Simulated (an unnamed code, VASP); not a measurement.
# One calculation of AlIn2Sb3, two programs

```
Al In Sb
1.0
     5.80999    0.00000    0.00000
     0.00000    5.80999    0.00000
     0.00000    0.00000    5.71354
Al In Sb
1 2 3
Direct
  0.00000 0.00000 0.50000
  0.00000 0.50000 0.50000
  0.50000 0.00000 0.50000
  0.00000 0.00000 0.00000
  0.50000 0.50000 0.50000
  0.50000 0.50000 0.00000
```

Alike in both runs: functional PBE; k mesh 8 × 8 × 8; occupations gaussian, width 0.1 eV; no spin polarisation.

The unnamed code relaxed the structure, and its values are those at the end. VASP's run is a single point on that final structure, the one shown.

|  | VASP | unnamed code |
| --- | --- | --- |
| version | VASP 6.6.1 | unnamed code |
| potentials or method | VASP PAW PBE potentials, release 64 (Al, In_d, Sb) | scalar-relativistic, plane waves, PAW |
| plane-wave cutoff (eV) | 520 | 420 |
| valence electrons in the cell | 44 | 74 |

```csv
,VASP,unnamed code,unnamed code less VASP
gap on the k mesh at the Fermi level (eV),none,none,-
pressure (GPa),0.0,0.0,0.00
```

A gap of «none» marks a metal or a gap that the smearing closes. The functional is the same, so the differences come from potentials, cutoffs and numerics. VASP's potentials hold 44 valence electrons a cell and the unnamed code's 74, so a difference there can come from the potentials and not from the codes.

Neither program's run includes spin-orbit coupling.

Time and hardware:

|  | unnamed code | VASP |
| --- | --- | --- |
| wall time | 260 s | not given |
| run on | 1 thread | 1 core |
| processor | Intel Xeon at 2.5 GHz (Skylake/Cascade Lake) | Intel Xeon Platinum 8259CL (Skylake/Cascade Lake) |
| launch command | `dft run input.yaml --threads 1 --pin off --max-ram 2560MiB --backend cpu --events-out ev --progress --plain --runs-dir out` | `mpirun -np 1 vasp_std > vasp.out` |

Each time is that of a single run on a host shared with other jobs, which can slow it. The unnamed code's time covers its whole relaxation, of 3 steps. The unnamed code was a development build.
